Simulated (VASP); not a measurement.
# Fe (Fmmm) in VASP: a series of runs

Fe is run at these levels: r2SCAN; tasks: single point.

Everything below comes from runs of VASP 6.6.1. Logs are shortened: lines on timing, memory, paths and dates and some standing lists are left out, and cuts for length are marked.

## 1. The cell of the first run

It takes space group Fmmm (No. 69, orthorhombic). The conventional cell has a = 2.997 Å, b = 3.883 Å, c = 3.930 Å, α = 90.00°, β = 90.00°, γ = 90.00°. Within 3.2 Å of Fe (site symmetry mmm) lie 14 Fe at 2.45 to 3.00 Å.

## 2. Single point, r2SCAN, collinear spin, ferromagnetic start

Input file POSCAR:

```
Fe
1.0
   -1.4984397099      0.0000000000      1.9651051623
    1.4984397099      0.0000000000      1.9651051623
    0.0000000000      3.8834793812      0.0000000000
Fe
2
Direct
    0.0000000000      0.0000000000      0.0000000000
    0.5000000000      0.5000000000      0.5000000000
```

Input file INCAR.step1:

```
SYSTEM = Fe
  ALGO = Normal
  EDIFF = 1E-4
  ENCUT = 520
  GGA = PE
  ISMEAR = -1
  ISPIN = 2
  LASPH = .TRUE.
  LCHARG = .FALSE.
  LMAXMIX = 4
  LREAL = .FALSE.
  LWAVE = .TRUE.
  MAGMOM = 3 3
  NBANDS = 19
  NELM = 150
  PREC = Accurate
  SIGMA = 0.1
```

Input file INCAR.step2:

```
SYSTEM = Fe
  ALGO = Normal
  EDIFF = 1E-6
  ENCUT = 520
  ISIF = 2
  ISMEAR = -1
  ISPIN = 2
  ISTART = 1
  LASPH = .TRUE.
  LCHARG = .FALSE.
  LMAXMIX = 4
  LMIXTAU = .TRUE.
  LORBIT = 11
  LREAL = .FALSE.
  LWAVE = .FALSE.
  MAGMOM = 3 3
  METAGGA = R2SCAN
  NBANDS = 19
  NELM = 150
  PREC = Accurate
  SIGMA = 0.1
```

Input file KPOINTS:

```
k-points
0
G
  11 11 7
  0 0 0
```

Potentials or basis: VASP PAW PBE potentials, release 64 (Fe).

On the command line:

```
$ cat potpaw_PBE.64/Fe/POTCAR > POTCAR
$ cp INCAR.step1 INCAR
$ mpirun -np 1 vasp_std > vasp.out
$ cp INCAR.step2 INCAR
$ mpirun -np 1 vasp_std > vasp.out
```

OUTCAR:

```text
SYSTEM = Fe
   EDIFF = 1E-6
   ENCUT = 520
   ISIF = 2
   ISMEAR = -1
   ISPIN = 2
   ISTART = 1
   LASPH = .TRUE.
   LORBIT = 11
   LREAL = .FALSE.
   METAGGA = R2SCAN
   NELM = 150
   PREC = Accurate

 ion  position               nearest neighbor table
   1  0.000  0.000  0.000-   2 2.45   2 2.45   2 2.45   2 2.45   2 2.76   2 2.76   2 2.76   2 2.76

   2  0.500  0.500  0.500-   1 2.45   1 2.45   1 2.45   1 2.45   1 2.76   1 2.76   1 2.76   1 2.76

  LATTYP: Found a base centered orthorhombic cell.
 ALAT       =     2.9968794198
 B/A-ratio  =     1.3114342535
 C/A-ratio  =     1.2958410524

  Lattice vectors:

 A1 = (  -1.4984397099,   0.0000000000,  -1.9651051623)
 A2 = (  -1.4984397099,   0.0000000000,   1.9651051623)
 A3 = (   0.0000000000,   3.8834793812,   0.0000000000)

Analysis of symmetry for initial positions (statically):
=====================================================================
 Subroutine PRICEL returns following result:

  LATTYP: Found a face centered orthorhombic cell.
 ALAT       =     2.9968794198
 B/A-ratio  =     1.2958410524
 C/A-ratio  =     1.3114342535

  Lattice vectors:

 A1 = (   0.0000000000,   1.9417396906,  -1.9651051623)
 A2 = (  -1.4984397099,   0.0000000000,  -1.9651051623)
 A3 = (  -1.4984397099,   1.9417396906,   0.0000000000)

   2 primitive cells build up your supercell.

 Routine SETGRP: Setting up the symmetry group for a
 base centered orthorhombic supercell.

 Subroutine GETGRP returns: Found  8 space group operations
 (whereof  8 operations were pure point group operations)
 out of a pool of  8 trial point group operations.

The static configuration has the point symmetry D_2h.

Analysis of symmetry for dynamics (positions and initial velocities):
=====================================================================
 Subroutine PRICEL returns following result:

  LATTYP: Found a face centered orthorhombic cell.
 ALAT       =     2.9968794198
 B/A-ratio  =     1.2958410524
 C/A-ratio  =     1.3114342535

  Lattice vectors:

 A1 = (   0.0000000000,   1.9417396906,  -1.9651051623)
 A2 = (  -1.4984397099,   0.0000000000,  -1.9651051623)
 A3 = (  -1.4984397099,   1.9417396906,   0.0000000000)

   2 primitive cells build up your supercell.

 Routine SETGRP: Setting up the symmetry group for a
 base centered orthorhombic supercell.

 Subroutine GETGRP returns: Found  8 space group operations
 (whereof  8 operations were pure point group operations)
 out of a pool of  8 trial point group operations.

The dynamic configuration has the point symmetry D_2h.

Analysis of structural, dynamic, and magnetic symmetry:
=====================================================================
 Subroutine PRICEL returns following result:

  LATTYP: Found a face centered orthorhombic cell.
 ALAT       =     2.9968794198
 B/A-ratio  =     1.2958410524
 C/A-ratio  =     1.3114342535

  Lattice vectors:

 A1 = (   0.0000000000,   1.9417396906,  -1.9651051623)
 A2 = (  -1.4984397099,   0.0000000000,  -1.9651051623)
 A3 = (  -1.4984397099,   1.9417396906,   0.0000000000)

   2 primitive cells build up your supercell.

 Routine SETGRP: Setting up the symmetry group for a
 base centered orthorhombic supercell.

 Subroutine GETGRP returns: Found  8 space group operations
 (whereof  8 operations were pure point group operations)
 out of a pool of  8 trial point group operations.

The overall configuration has the point symmetry D_2h.

 Subroutine INISYM returns: Found  8 space group operations
 (whereof  8 operations are pure point group operations),
 and found     2 'primitive' translations

----------------------------------------------------------------------------------------

                                     Primitive cell

  volume of cell :      11.4353

  direct lattice vectors                    reciprocal lattice vectors
     0.000000000  1.941739691 -1.965105162     0.333680426  0.257501045 -0.254439309
    -1.498439710  0.000000000 -1.965105162    -0.333680426 -0.257501045 -0.254439309
    -1.498439710  1.941739691  0.000000000    -0.333680426  0.257501045  0.254439309

  length of vectors
     2.762605894  2.471226388  2.452687218     0.492329947  0.492329947  0.492329947

  position of ions in fractional coordinates (direct lattice)
     0.000000000  0.000000000  0.000000000

  ion indices of the primitive-cell ions
   primitive index   ion index
                 1           1

----------------------------------------------------------------------------------------

 KPOINTS: k-points

Automatic generation of k-mesh.
 Grid dimensions read from file:
 generate k-points for:   11   11    7

 Generating k-lattice:

  Cartesian coordinates                     Fractional coordinates (reciprocal lattice)
    -0.030334584  0.000000000  0.023130846     0.090909091  0.000000000  0.000000000
     0.030334584  0.000000000  0.023130846     0.000000000  0.090909091  0.000000000
     0.000000000  0.036785864  0.000000000     0.000000000  0.000000000  0.142857143

  Length of vectors
     0.038147386  0.038147386  0.036785864

  Shift w.r.t. Gamma in fractional coordinates (k-lattice)
     0.000000000  0.000000000  0.000000000

 Subroutine IBZKPT returns following result:
 ===========================================

 Found    144 irreducible k-points:

 Following reciprocal coordinates:
            Coordinates               Weight
  0.000000  0.000000  0.000000      1.000000
  0.090909 -0.000000  0.000000      4.000000
  0.181818  0.000000  0.000000      4.000000
  0.272727  0.000000  0.000000      4.000000
  0.363636 -0.000000  0.000000      4.000000
  0.454545  0.000000  0.000000      4.000000
[... 16 lines left out ...]
 -0.272727  0.181818  0.000000      4.000000
 -0.181818  0.181818  0.000000      2.000000
 [... further k-points ...]
   k-points           NKPTS =    144   k-points in BZ     NKDIM =    144   number of bands    NBANDS=     19
   number of dos      NEDOS =    301   number of ions     NIONS =      2
   total plane-waves  NPLWV =   9720
   dimension x,y,z NGX =    18 NGY =   18 NGZ =   30
   dimension x,y,z NGXF=    36 NGYF=   36 NGZF=   60
   ions per type =               2
   NGX,Y,Z   is equivalent  to a cutoff of  12.11, 12.11, 12.84 a.u.
   NGXF,Y,Z  is equivalent  to a cutoff of  24.22, 24.22, 25.69 a.u.
 SYSTEM =  Fe
   PREC   = accura    normal or accurate (medium, high low for compatibility)
   ISTART =      1    job   : 0-new  1-cont  2-samecut
   ICHARG =      0    charge: 1-file 2-atom 10-const
   ISPIN  =      2    spin polarized calculation?
   LNONCOLLINEAR =      F non collinear calculations
   LSORBIT =      F    spin-orbit coupling
   LASPH  =      T    aspherical Exc in radial PAW
   ENCUT  =  520.0 eV  38.22 Ry    6.18 a.u.   4.59  4.59  7.22*2*pi/ulx,y,z
   NELM   =    150;   NELMIN=  2; NELMDL=  0     # of ELM steps
   EDIFF  = 0.1E-05   stopping-criterion for ELM
   LREAL  =      F    real-space projection
[... 7 lines left out ...]
   TEBEG  =    0.0;   TEEND  =   0.0 temperature during run
   PSTRESS=    0.0 pullay stress
   NELECT =      16.0000    total number of electrons
   NUPDOWN=      -1.0000    fix difference up-down
   EMIN   =  10.00;   EMAX   =-10.00  energy-range for DOS
   EFERMI =   0.00;   METHOD = LEGACY
   ISMEAR =    -1;   SIGMA  =   0.10  broadening in eV -4-tet -1-fermi 0-gaus
   EFERMI_NEDOS =   21; number of points for ismear=-14 and -15
   IALGO  =     38    algorithm
   IMIX   =      4    mixing-type and parameters
     AMIX     =   0.40;   BMIX     =  1.00
     AMIX_MAG =   1.60;   BMIX_MAG =  1.00
  volume/ion in A,a.u.               =      11.44        77.17
  Fermi-wavevector in a.u.,A,eV,Ry     =   1.453303  2.746344 28.736719  2.112089
  Thomas-Fermi vector in A             =   2.570585
   LORBIT       =     11    0 simple, 1 ext, 2 COOP (PROOUT), +10 PAW based schemes
   METAGGA = R2SCAN    functional components
   LHFCALC =     F    Hartree Fock is set to
   AEXX    =    0.0000 exact exchange contribution
   IVDW    =     0    specifies the selected vdW correction
   LEPSILON=     F    determine dielectric tensor
   LRPA    =     F    only Hartree local field effects (RPA)
 spin polarized calculation
  energy-cutoff  :      520.00
  volume of cell :       22.87
 maximum number of plane-waves:       653
   NGX =  9   NGY =  9   NGZ = 15

 number of electron      16.0000010 magnetization       5.2270682

 Free energy of the ion-electron system (eV)
  ---------------------------------------------------
  ext. energy  EPLUGINS =         0.00000000
  ---------------------------------------------------
  free energy    TOTEN  =       -28.71317150 eV

  energy without entropy =      -28.66713246  energy(sigma->0) =      -28.69015198

 E-fermi :   5.7536     XC(G=0): -14.2029

 val. band max:        5.7517807552   @ k =   0.2727   0.1818   0.1429
 cond. band min:       5.7548033601   @ k =   0.0000   0.0000   0.0000
 fundamental gap:      0.0030226049
 Fermi energy:         5.7536069374

 spin component 1

 k-point     1 :       0.0000    0.0000    0.0000
  band No.  band energies     occupation
      1      -2.9166      1.00000
      2       0.2312      1.00000
      3       1.3448      1.00000
      4       2.5761      1.00000
      5       2.6515      1.00000
      6       2.9456      1.00000
[... 505 lines left out ...]
      6       2.9524      1.00000
[... 11 lines left out ...]
     18      26.5991      0.00000
     19      28.8615      0.00000

 [... further k-points ...]

 spin component 2

 k-point     1 :       0.0000    0.0000    0.0000
  band No.  band energies     occupation
      1      -3.4939      1.00000
      2       2.2100      1.00000
      3       4.0875      1.00000
      4       5.7548      0.49701
      5       5.9258      0.15163
      6       6.4475      0.00097
[... 505 lines left out ...]
      6       6.1819      0.01361
[... 11 lines left out ...]
     18      27.7141      0.00000
     19      29.6043      0.00000

 [... further k-points ...]

------------------------ aborting loop because EDIFF is reached ----------------------------------------

  FORCE on cell =-STRESS in cart. coord.  units (eV):
  Direction    XX          YY          ZZ          XY          YZ          ZX
  --------------------------------------------------------------------------------------
  -------------------------------------------------------------------------------------
  Total        0.2387821      1.1407217      0.9243405      0.0000000      0.0000000     -0.0000000
  in kB       16.7277050     79.9124062     64.7539845      0.0000000      0.0000000     -0.0000000
  external PRESSURE =      53.7980319 kB  Pullay stress =       0.0000000 kB

 VOLUME and BASIS-vectors are now :
 -----------------------------------------------------------------------------
  energy-cutoff  :      520.00
  volume of cell :       22.87
      direct lattice vectors                 reciprocal lattice vectors
    -1.498439710  0.000000000  1.965105162    -0.333680426  0.000000000  0.254439309
     1.498439710  0.000000000  1.965105162     0.333680426  0.000000000  0.254439309
     0.000000000  3.883479381  0.000000000     0.000000000  0.257501045  0.000000000

 POSITION                                       TOTAL-FORCE (eV/Angst)
 -----------------------------------------------------------------------------------
      0.00000      0.00000      0.00000         0.000000     -0.000000      0.000000
      0.00000      1.94174      1.96511        -0.000000      0.000000     -0.000000
 -----------------------------------------------------------------------------------
    total drift:                               -0.000000     -0.000000     -0.000000

  FREE ENERGIE OF THE ION-ELECTRON SYSTEM (eV)
  ---------------------------------------------------
  free  energy   TOTEN  =       -28.7131715009 eV

  energy  without entropy=      -28.6671324580  energy(sigma->0) =      -28.69015198

 total charge

# of ion       s       p       d       tot
------------------------------------------
    1        0.492   0.571   6.200   7.262
    2        0.492   0.571   6.200   7.262
--------------------------------------------------
tot          0.983   1.141  12.400  14.525

 magnetization (x)

# of ion       s       p       d       tot
------------------------------------------
    1       -0.013  -0.111   2.792   2.668
    2       -0.013  -0.111   2.792   2.668
--------------------------------------------------
tot         -0.026  -0.222   5.584   5.335
```

Run time: 3.7 min. Hardware: 1 thread of Intel Xeon 6975P-C (Granite Rapids), shared host; peak memory 0.2 GiB.

What came out:

* Free energy: -28.7132 eV
* Pressure: 5.4 GPa
* Net moment: 5.23 μB per cell
* Site moments: Fe +2.67 μB
* Valence electrons inside the program's atomic spheres: Fe 7.26

Stress tensor (GPa, compression positive):
```
1.67 0.00 0.00
0.00 7.99 0.00
0.00 0.00 6.48
```

Caveat: the cell stands under pressure; the PAW data sets were made with another functional, which shifts forces and pressure a little.

## 3. Single point, r2SCAN

POSCAR is that of step 2.

Input file INCAR.step1:

```
ALGO     = Normal         # electronic algorithm
EDIFF    = 1E-4           # SCF threshold, eV
ENCUT    = 520            # plane-wave cutoff, eV
GGA      = PE             # functional
ISMEAR   = -1             # smearing method
LASPH    = T              # aspherical terms in the spheres
LCHARG   = F              # write CHGCAR
LREAL    = F              # projectors in reciprocal space
LWAVE    = T              # write WAVECAR
NBANDS   = 15             # bands
NELM     = 100            # most SCF steps
PREC     = Accurate       # precision mode
SIGMA    = 0.1            # smearing width, eV
```

Input file INCAR.step2:

```
ALGO     = Normal         # electronic algorithm
EDIFF    = 1E-7           # SCF threshold, eV
ENCUT    = 520            # plane-wave cutoff, eV
ISIF     = 2              # what is computed and relaxed
ISMEAR   = -1             # smearing method
ISTART   = 1            
LASPH    = T              # aspherical terms in the spheres
LCHARG   = F              # write CHGCAR
LMIXTAU  = T            
LREAL    = F              # projectors in reciprocal space
LWAVE    = F              # write WAVECAR
METAGGA  = R2SCAN         # meta-GGA
NBANDS   = 15             # bands
NELM     = 100            # most SCF steps
PREC     = Accurate       # precision mode
SIGMA    = 0.1            # smearing width, eV
```

Input file KPOINTS:

```
k-points
0
Gamma
  11 11 7
```

Potentials or basis: VASP PAW PBE potentials, release 64 (Fe).

On the command line:

```
$ cat potpaw_PBE.64/Fe/POTCAR > POTCAR
$ cp INCAR.step1 INCAR
$ mpirun -np 1 vasp_std > vasp.out
$ cp INCAR.step2 INCAR
$ mpirun -np 1 vasp_std > vasp.out
```

Wall time 81 s (1 thread of Intel Xeon 6975P-C (Granite Rapids), shared host); peak memory 0.16 GiB.

It converged, with:

```
Free energy            : -26.5425 eV
Pressure               : -26.7 GPa
Band gap on the k mesh : zero (bands 8 and 9 overlap by 1.62 eV)
```

Stress tensor (GPa, compression positive):
```
-14.57   0.00   0.00
  0.00 -31.39   0.00
  0.00   0.00 -34.10
```

Levels at points of the mesh, in eV from the Fermi level:
```
           k point  band 5  band 6  band 7  band 8  band 9  band 10  band 11  band 12
(0.00, 0.00, 0.00)   -1.75   -1.34   -0.26    0.23    0.27     0.40     1.02     1.21
```

Caveat: the cell stands under tension; the PAW data sets were made with another functional, which shifts forces and pressure a little; the run has no spin polarisation.
